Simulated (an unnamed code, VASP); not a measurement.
## Two plane-wave programs on In4PN3

INCAR

```
  PREC = Accurate
  ENCUT = 520
  EDIFF = 1E-6
  ISMEAR = -1
  SIGMA = 0.02
  LREAL = False
  LASPH = True
  NELM = 80
  ALGO = Normal
  ISIF = 2
  LWAVE = False
  LCHARG = True
  GGA = PE
  LELF = True
  LVHAR = True
  NBANDS = 46
```

File KPOINTS:

```
Automatic mesh
0
Gamma
  6 6 6
```

File POSCAR:

```
In4PN3
1.0
   -2.6503423281      2.6503423281      5.2051174254
    2.6503423281     -2.6503423281      5.2051174254
    2.6503423281      2.6503423281     -5.2051174254
N In P
3 4 1
Direct
    0.2500000000      0.7500000000      0.5000000000
    0.5000000000      0.5000000000      0.0000000000
    0.7500000000      0.2500000000      0.5000000000
    0.8598010645      0.4104652162      0.0000000000
    0.1401989355      0.1401989355      0.5506641517
    0.4104652162      0.8598010645      0.0000000000
    0.5895347838      0.5895347838      0.4493358483
    0.0000000000      0.0000000000      0.0000000000
```

Input for the unnamed code:

```yaml
crystal:
  lattice:
    - [-2.6503423281, 2.6503423281, 5.2051174254]
    - [2.6503423281, -2.6503423281, 5.2051174254]
    - [2.6503423281, 2.6503423281, -5.2051174254]
  atoms:
    - { symbol: "N", position: [0.25, 0.75, 0.5] }
    - { symbol: In, position: [0.8598010645, 0.4104652162, 0.0] }
    - { symbol: "N", position: [0.5, 0.5, 0.0] }
    - { symbol: In, position: [0.1401989355, 0.1401989355, 0.5506641517] }
    - { symbol: "N", position: [0.75, 0.25, 0.5] }
    - { symbol: In, position: [0.4104652162, 0.8598010645, 0.0] }
    - { symbol: P, position: [0.0, 0.0, 0.0] }
    - { symbol: In, position: [0.5895347838, 0.5895347838, 0.4493358483] }
kpoints:
  mp_grid: { grid: [6, 6, 6] }
hamiltonian:
  xc: pbe
scf:
  occupations: { method: fermi_dirac, width: 0.02 }
  n_extra_bands: 6
output:
  forces: true
  stress: true
  eigenvalues: true
```

Alike in both runs: task single point; functional PBE; k mesh 6 × 6 × 6; occupations fermi-dirac, width 0.02 eV; no spin polarisation.

```csv
,VASP,unnamed code
version,VASP 6.6.1,unnamed code
potentials or method,"VASP PAW PBE potentials, release 64 (N, In_d, P)","plane waves, PAW"
plane-wave cutoff (eV),520,420
valence electrons in the cell,72,72
```

The unnamed code gave:

| Item | Value |
| --- | --- |
| pressure (GPa) | 0.0 |
| rms of the force components (eV/Å) | 0.000 |

Question: Estimate VASP's values.

Answer: Pressure (GPa): 0.1; rms of the force components (eV/Å): 0.009.

How long it took:

|  | unnamed code | VASP |
| --- | --- | --- |
| wall time | 6.9 s | not given |
| run on | 2 threads | 1 core |
| processor | Arm Neoverse V2 | Intel Xeon 8259CL |
| launch command | `dft run input.yaml --threads 2 --pin off --max-ram 3686MiB --backend cpu --events-out ev --progress --plain --runs-dir out` | `mpirun -np 1 vasp_std > vasp.out` |

Each run was timed once on a shared host, so it is rough. A run may also have computed things that aren't shown. The unnamed code was a development build.
